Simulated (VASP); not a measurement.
Input of a VASP 6.6.1 run:

Contents of INCAR:

```
ALGO = Normal
EDIFF = 1E-6
ENCUT = 520
GGA = PE
GGA_COMPAT = F
ISIF = 2
ISMEAR = -1
LASPH = T
LCHARG = F
LREAL = Auto
LWAVE = F
NBANDS = 102
NELECT = 156.0
NELM = 120
PREC = Accurate
SIGMA = 0.01
```

KPOINTS

```
k-points
0
Gamma
  1 1 1
```

Contents of POSCAR:

```
GeB17N18
1.0
    7.4650312844      0.0000000000      0.0000000000
   -3.7325156422      6.4649067324      0.0000000000
    0.0000000000      0.0000000000      6.4954828762
B N Ge
17 18 1
Direct
    0.0045336619      0.1668188982      0.2359003122
    0.3264296691      0.1614694946      0.7664104702
    0.0033682361      0.4989106790      0.2384991780
    0.3267742430      0.4995425637      0.7664164044
    0.0035337083      0.8335379619      0.2392271283
    0.3287218989      0.8313273543      0.7958795960
    0.3376324609      0.1677585233      0.2377693209
    0.6604662854      0.1613267088      0.7718386198
    0.3374458963      0.4989876679      0.2368977536
    0.3379567469      0.8335677083      0.2557709232
    0.6602738285      0.8334326758      0.7662593790
    0.6726325168      0.1679292864      0.2377552069
    0.9951338827      0.1647245711      0.7534577837
    0.6708060933      0.4996222230      0.2819331061
    0.9990780399      0.4995825548      0.7733307332
    0.6723322243      0.8334987052      0.2370625197
    0.9985161354      0.8334143588      0.7687017778
    0.2173762392      0.2754373239      0.7513698007
    0.1151427430      0.0561784116      0.2382577423
    0.2185031064      0.6085775380      0.7966583155
    0.1148131503      0.3891242308      0.2376516481
    0.2178123014      0.9421619034      0.7907629351
    0.1151087631      0.7226665755      0.2541024879
    0.5416951162      0.2572846979      0.7504083687
    0.4490153425      0.0565682943      0.2531989603
    0.5414868987      0.6187052748      0.7402590823
    0.4449782417      0.3876168762      0.2278329428
    0.5515364651      0.9421987269      0.7964346466
    0.4487353032      0.7225947736      0.2506099954
    0.8845929621      0.2755509897      0.7567741762
    0.7821118082      0.0561433521      0.2363098415
    0.9023751831      0.6177025902      0.7553996486
    0.7837338981      0.3876222604      0.2290925805
    0.8844198493      0.9423940584      0.7515458890
    0.7838266884      0.7258579337      0.2301668234
    0.6653607340      0.4975676910      0.6037028492
```

Potentials or basis: VASP PAW PBE potentials, release 64 (B, N, Ge_d).

The run is started by

```sh
$ cat potpaw_PBE.64/B/POTCAR potpaw_PBE.64/N/POTCAR potpaw_PBE.64/Ge_d/POTCAR > POTCAR
$ mpirun -np 1 vasp_gam > vasp.out
```

Question: What does it give for the largest force?

Answer: 0.675 eV/Å.

Forces on the atoms (eV/Å):
```
B   -0.207  0.095  0.123
B    0.072 -0.166  0.047
B   -0.135  0.299 -0.020
B    0.198 -0.123 -0.092
B    0.011  0.080 -0.036
B    0.179 -0.081  0.071
B   -0.040 -0.012 -0.021
B    0.154 -0.059 -0.019
B   -0.218  0.240 -0.021
B   -0.140  0.112  0.068
B    0.187 -0.077 -0.048
B   -0.315 -0.034 -0.041
B    0.138 -0.087 -0.065
B   -0.094  0.083 -0.664
B    0.163 -0.140  0.026
B   -0.308  0.081 -0.015
B    0.139 -0.021  0.036
N   -0.101  0.086 -0.036
N    0.041 -0.051 -0.077
N   -0.256  0.176  0.308
N    0.262 -0.264 -0.047
N   -0.130  0.125  0.317
N    0.082 -0.163  0.028
N    0.027  0.308 -0.530
N    0.123 -0.056  0.010
N    0.023 -0.018 -0.421
N    0.434  0.048  0.275
N   -0.232  0.050  0.300
N    0.206 -0.129  0.049
N   -0.143  0.088 -0.086
N    0.358 -0.072 -0.029
N   -0.284 -0.050 -0.510
N   -0.180  0.094  0.255
N   -0.103  0.077 -0.032
N    0.080 -0.401  0.282
Ge   0.009 -0.039  0.615
```

Caveat: the k points lie up to 0.97 Å⁻¹ apart, too coarse for converged energies, forces and pressures; the cell carries a net charge on a neutralising background, which shifts energy and pressure.

Timing: the PBE single point behind this (36 atoms in its input) took 71 s of wall time on one MPI rank of Intel Xeon (Emerald Rapids). The host was shared, so the time is rough.
